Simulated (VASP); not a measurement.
# BaZrO3 (Pm-3m) in VASP: single point with PBE

Aim: the single point of BaZrO3 with PBE.

Program: VASP 6.6.1. These are calculated values, not measurements. Logs are shortened: lines on timing, memory, paths and dates and some standing lists are left out, and cuts for length are marked.

## (1) The cell of the first run

The structure is cubic, space group Pm-3m (No. 221). Conventional cell: a = 4.200 Å, b = 4.200 Å, c = 4.200 Å, α = 90.00°, β = 90.00°, γ = 90.00°. Within 3.9 Å of Ba (site symmetry m-3m) lie 12 O at 2.97 Å and 8 Zr at 3.64 Å. Zr (site symmetry m-3m) has 6 O at 2.10 Å within 2.8 Å. Within 2.8 Å of O (site symmetry 4/mmm) lie 2 Zr at 2.10 Å.

## (2) Single point, PBE

Contents of INCAR:

```
SYSTEM = BaZrO3
PREC = Accurate
ENCUT = 600
EDIFF = 1E-6
ISMEAR = 0
SIGMA = 0.02
LREAL = .FALSE.
LASPH = .TRUE.
NELM = 120
ALGO = Normal
ISIF = 2
LWAVE = .FALSE.
LCHARG = .FALSE.
GGA = PE
NBANDS = 28
GGA_COMPAT = .FALSE.
```

Contents of KPOINTS:

```
Automatic mesh
0
G
  6 6 6
  0 0 0
```

Contents of POSCAR:

```
BaZrO3
1.0
    4.2000000000      0.0000000000      0.0000000000
    0.0000000000      4.2000000000      0.0000000000
    0.0000000000      0.0000000000      4.2000000000
Ba Zr O
1 1 3
Direct
    0.0000000000      0.0000000000      0.0000000000
    0.5000000000      0.5000000000      0.5000000000
    0.5000000000      0.5000000000      0.0000000000
    0.0000000000      0.5000000000      0.5000000000
    0.5000000000      0.0000000000      0.5000000000
```

Potentials or basis: VASP PAW PBE potentials, release 64 (Ba_sv, Zr_sv, O).

On the command line:

```sh
cat potpaw_PBE.64/Ba_sv/POTCAR potpaw_PBE.64/Zr_sv/POTCAR potpaw_PBE.64/O/POTCAR > POTCAR
mpirun -np 1 vasp_std > vasp.out
```

OUTCAR:

```text
SYSTEM = BaZrO3
   PREC = Accurate
   ENCUT = 600
   EDIFF = 1E-6
   ISMEAR = 0
   LREAL = .FALSE.
   LASPH = .TRUE.
   NELM = 120
   ISIF = 2
   GGA = PE

 ion  position               nearest neighbor table
   1  0.000  0.000  0.000-   3 2.97   4 2.97   5 2.97   4 2.97   5 2.97   3 2.97   4 2.97   4 2.97
                             3 2.97   5 2.97   5 2.97   3 2.97   2 3.64   2 3.64   2 3.64   2 3.64
   2  0.500  0.500  0.500-   3 2.10   4 2.10   5 2.10   3 2.10   5 2.10   4 2.10   1 3.64   1 3.64
                             1 3.64   1 3.64   1 3.64   1 3.64   1 3.64   1 3.64
   3  0.500  0.500  0.000-   2 2.10   2 2.10   1 2.97   1 2.97   1 2.97   1 2.97
   4  0.000  0.500  0.500-   2 2.10   2 2.10   1 2.97   1 2.97   1 2.97   1 2.97
   5  0.500  0.000  0.500-   2 2.10   2 2.10   1 2.97   1 2.97   1 2.97   1 2.97

  LATTYP: Found a simple cubic cell.
 ALAT       =     4.2000000000

  Lattice vectors:

 A1 = (   4.2000000000,   0.0000000000,   0.0000000000)
 A2 = (   0.0000000000,   4.2000000000,   0.0000000000)
 A3 = (   0.0000000000,   0.0000000000,   4.2000000000)

Analysis of symmetry for initial positions (statically):
=====================================================================
 Subroutine PRICEL returns:
 Original cell was already a primitive cell.

 Routine SETGRP: Setting up the symmetry group for a
 simple cubic supercell.

 Subroutine GETGRP returns: Found 48 space group operations
 (whereof 48 operations were pure point group operations)
 out of a pool of 48 trial point group operations.

The static configuration has the point symmetry O_h .

Analysis of symmetry for dynamics (positions and initial velocities):
=====================================================================
 Subroutine PRICEL returns:
 Original cell was already a primitive cell.

 Routine SETGRP: Setting up the symmetry group for a
 simple cubic supercell.

 Subroutine GETGRP returns: Found 48 space group operations
 (whereof 48 operations were pure point group operations)
 out of a pool of 48 trial point group operations.

The dynamic configuration has the point symmetry O_h .

 Subroutine INISYM returns: Found 48 space group operations
 (whereof 48 operations are pure point group operations),
 and found     1 'primitive' translations

----------------------------------------------------------------------------------------

                                     Primitive cell

  volume of cell :      74.0880
[... 91 lines left out ...]
   LREAL  =      F    real-space projection
   EDIFFG = 0.1E-04   stopping-criterion for IOM
   NSW    =      0    number of steps for IOM
   IBRION =     -1    ionic relax: 0-MD 1-quasi-New 2-CG
   NFREE  =      0    steps in history (QN), initial steepest desc. (CG)
   ISIF   =      2    stress and relaxation
   ISYM   =      2    0-nonsym 1-usesym 2-fastsym
   POTIM  = 0.5000    time-step for ionic-motion
   TEBEG  =    0.0;   TEEND  =   0.0 temperature during run
   PSTRESS=    0.0 pullay stress
   NELECT =      40.0000    total number of electrons
   NUPDOWN=      -1.0000    fix difference up-down
   EMIN   =  10.00;   EMAX   =-10.00  energy-range for DOS
   EFERMI =   0.00;   METHOD = LEGACY
   ISMEAR =     0;   SIGMA  =   0.02  broadening in eV -4-tet -1-fermi 0-gaus
   EFERMI_NEDOS =   21; number of points for ismear=-14 and -15
   IALGO  =     38    algorithm
   IMIX   =      4    mixing-type and parameters
     AMIX     =   0.40;   BMIX     =  1.00
     AMIX_MAG =   1.60;   BMIX_MAG =  1.00
  volume/ion in A,a.u.               =      14.82        99.99
  Fermi-wavevector in a.u.,A,eV,Ry     =   1.333047  2.519094 24.177756  1.777015
  Thomas-Fermi vector in A             =   2.461935
   LORBIT       =      0    0 simple, 1 ext, 2 COOP (PROOUT), +10 PAW based schemes
   GGA     = PE    functional components
   LHFCALC =     F    Hartree Fock is set to
   AEXX    =    0.0000 exact exchange contribution
   IVDW    =     0    specifies the selected vdW correction
   LEPSILON=     F    determine dielectric tensor
   LRPA    =     F    only Hartree local field effects (RPA)
 non-spin polarized calculation
 Gauss-broadening in eV      SIGMA  =   0.02
  energy-cutoff  :      600.00
  volume of cell :       74.09
 maximum number of plane-waves:      2517
 NGX is ok and might be reduce to    36
   NGX = 17   NGY = 17   NGZ = 17

 number of electron      40.0000013 magnetization

 Free energy of the ion-electron system (eV)
  ---------------------------------------------------
  ext. energy  EPLUGINS =         0.00000000
  ---------------------------------------------------
  free energy    TOTEN  =       -41.70726614 eV

  energy without entropy =      -41.70726614  energy(sigma->0) =      -41.70726614

 E-fermi :   3.8685     XC(G=0): -10.7398

 val. band max:        3.7439305644   @ k =   0.5000   0.5000   0.5000
 cond. band min:       6.9203861984   @ k =   0.0000   0.0000   0.0000
 fundamental gap:      3.1764556340
 Fermi energy:         3.8684783906

 k-point     1 :       0.0000    0.0000    0.0000
  band No.  band energies     occupation
      1     -43.3141      2.00000
      2     -21.5900      2.00000
      3     -21.4671      2.00000
      4     -21.4671      2.00000
      5     -21.4671      2.00000
      6     -12.6169      2.00000
[... 609 lines left out ...]
     27      12.8478      0.00000
     28      12.8478      0.00000

------------------------ aborting loop because EDIFF is reached ----------------------------------------

  FORCE on cell =-STRESS in cart. coord.  units (eV):
  Direction    XX          YY          ZZ          XY          YZ          ZX
  --------------------------------------------------------------------------------------
  -------------------------------------------------------------------------------------
  Total        1.7992074      1.7992074      1.7992074     -0.0000000      0.0000000     -0.0000000
  in kB       38.9084516     38.9084516     38.9084516     -0.0000000      0.0000000     -0.0000000
  external PRESSURE =      38.9084516 kB  Pullay stress =       0.0000000 kB

 VOLUME and BASIS-vectors are now :
 -----------------------------------------------------------------------------
  energy-cutoff  :      600.00
  volume of cell :       74.09
      direct lattice vectors                 reciprocal lattice vectors
     4.200000000  0.000000000  0.000000000     0.238095238  0.000000000  0.000000000
     0.000000000  4.200000000  0.000000000     0.000000000  0.238095238  0.000000000
     0.000000000  0.000000000  4.200000000     0.000000000  0.000000000  0.238095238

 POSITION                                       TOTAL-FORCE (eV/Angst)
 -----------------------------------------------------------------------------------
      0.00000      0.00000      0.00000         0.000000      0.000000      0.000000
      2.10000      2.10000      2.10000         0.000000      0.000000      0.000000
      2.10000      2.10000      0.00000         0.000000      0.000000      0.000000
      0.00000      2.10000      2.10000         0.000000      0.000000      0.000000
      2.10000      0.00000      2.10000         0.000000      0.000000      0.000000
 -----------------------------------------------------------------------------------
    total drift:                                0.000000      0.000000      0.000000

  FREE ENERGIE OF THE ION-ELECTRON SYSTEM (eV)
  ---------------------------------------------------
  free  energy   TOTEN  =       -41.7072661377 eV

  energy  without entropy=      -41.7072661377  energy(sigma->0) =      -41.70726614
```

OSZICAR:

```text
N       E                     dE             d eps       ncg     rms          rms(c)
DAV:   1     0.338503852191E+03    0.33850E+03   -0.23757E+04  1120   0.157E+03
DAV:   2    -0.264158324397E+02   -0.36492E+03   -0.35293E+03  1408   0.372E+02
DAV:   3    -0.487251240538E+02   -0.22309E+02   -0.22222E+02  1776   0.870E+01
DAV:   4    -0.492810619310E+02   -0.55594E+00   -0.55517E+00  1544   0.112E+01
DAV:   5    -0.492924342707E+02   -0.11372E-01   -0.11371E-01  1592   0.125E+00    0.286E+01
DAV:   6    -0.418021505758E+02    0.74903E+01   -0.38209E+01  1324   0.383E+01    0.126E+01
DAV:   7    -0.417227077126E+02    0.79443E-01   -0.27736E+00  1584   0.916E+00    0.767E+00
DAV:   8    -0.417100287435E+02    0.12679E-01   -0.34602E-01  1324   0.430E+00    0.706E-01
DAV:   9    -0.417058796302E+02    0.41491E-02   -0.62345E-02  1540   0.137E+00    0.521E-01
DAV:  10    -0.417076204999E+02   -0.17409E-02   -0.16626E-02  1540   0.105E+00    0.256E-01
DAV:  11    -0.417072013369E+02    0.41916E-03   -0.20790E-03  1416   0.366E-01    0.400E-02
DAV:  12    -0.417072673741E+02   -0.66037E-04   -0.19957E-04  1308   0.980E-02    0.427E-02
DAV:  13    -0.417072656117E+02    0.17624E-05   -0.32098E-05  1652   0.375E-02    0.640E-03
DAV:  14    -0.417072661377E+02   -0.52604E-06   -0.51743E-06  1316   0.171E-02
   1 F= -.41707266E+02 E0= -.41707266E+02  d E =-.225429E-20
```

It took 96 s on 1 thread of Intel Xeon 8259CL, shared host; peak memory 0.23 GiB.

What came out:

```yaml
Free_energy: -41.7073 eV
Pressure: 3.9 GPa
Band_gap_on_the_k_mesh: 3.18 eV (least direct gap 3.41 eV)
```

Caveat: the cell stands under pressure; spin-orbit coupling is left out, which moves the levels of the heavy elements. A k mesh can miss the band edges.
